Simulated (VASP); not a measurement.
The system is Ta.

```
Ta
1.0
     2.83852    0.00000    0.00000
    -1.41926    2.45823    0.00000
     0.00000    0.00000    5.06588
Ta
2
Cartesian
  1.4345 0.8432 3.7892
  -0.0152 1.6151 1.2767
```

- Program: VASP 6.6.1
- Task: relaxation of the atoms
- Functional: LDA
- Potentials or basis: VASP PAW LDA potentials, release 64 (Ta_pv)
- Cutoff: 520 eV
- k mesh: 12 × 12 × 8
- Occupations: gaussian, width 0.15 eV
- Spin: no spin polarisation

At the start: pressure 0.7 GPa; volume 17.67 Å³/atom.

Where does the relaxation end?

Over 37 steps the energy falls by 140.6 meV/atom at a fixed cell; space group P2_1/m (No. 11, to 0.1 Å) before, I4/mmm (No. 139, to 0.1 Å).

Step by step:
| step | energy change (eV) | largest force (eV/Å) | pressure (GPa) |
| --- | --- | --- | --- |
| 1 | 0.0000 | 0.2638 | 0.66 |
| 2 | -0.0028 | 0.0851 | 0.62 |
| 3 | -0.0029 | 0.0635 | 0.61 |
| 4 | -0.0033 | 0.0728 | 0.62 |
| 5 | -0.0049 | 0.1068 | 0.62 |
| 6 | -0.0100 | 0.1830 | 0.61 |
| 7 | -0.0271 | 0.3052 | 0.55 |
| 8 | -0.0757 | 0.4857 | 0.41 |
| 9 | -0.1632 | 0.7912 | 0.34 |
| 10 | -0.0019 | 0.8246 | 1.20 |
| 11 | -0.1598 | 0.9763 | 0.50 |
| 12 | -0.1676 | 0.8688 | 0.40 |
| 13 | -0.1677 | 0.8695 | 0.40 |
| 14 | -0.1678 | 0.8717 | 0.40 |
| 15 | -0.1680 | 0.8759 | 0.40 |
| 16 | -0.1684 | 0.8846 | 0.40 |
| 17 | -0.1688 | 0.9017 | 0.42 |
| 18 | -0.1692 | 0.8999 | 0.41 |
| 19 | -0.1707 | 0.8957 | 0.41 |
| 20 | -0.1735 | 0.8880 | 0.39 |
| 21 | -0.1791 | 0.8718 | 0.36 |
| 22 | -0.1899 | 0.8372 | 0.30 |
| 23 | -0.2100 | 0.7581 | 0.20 |
| 24 | -0.2430 | 0.5784 | 0.03 |
| 25 | -0.2739 | 0.2860 | -0.14 |
| 26 | -0.2742 | 0.2816 | -0.13 |
| 27 | -0.2773 | 0.1850 | -0.18 |
| 28 | -0.2795 | 0.1044 | -0.19 |
| 29 | -0.2802 | 0.0774 | -0.20 |
| 30 | -0.2809 | 0.0390 | -0.20 |
| 31 | -0.2809 | 0.0423 | -0.20 |
| 32 | -0.2811 | 0.0264 | -0.20 |
| 33 | -0.2812 | 0.0136 | -0.20 |
| 34 | -0.2811 | 0.0267 | -0.20 |
| 35 | -0.2812 | 0.0112 | -0.20 |
| 36 | -0.2812 | 0.0115 | -0.20 |
| 37 | -0.2812 | 0.0036 | -0.20 |

Final structure:
```
CELL_PARAMETERS angstrom
2.83852 0.00000 0.00000
-1.41926 2.45823 0.00000
0.00000 0.00000 5.06588
ATOMIC_POSITIONS crystal
Ta 0.74994 0.49988 0.74998
Ta 0.25006 0.50012 0.25002
```

The LDA relaxation behind this (2 atoms in its input) needed 30 min on 2 MPI ranks of AMD EPYC 9R45 (Zen 5). Command: `mpirun -np 2 vasp_std > vasp.out`. The host was shared with other jobs, which can slow a run.
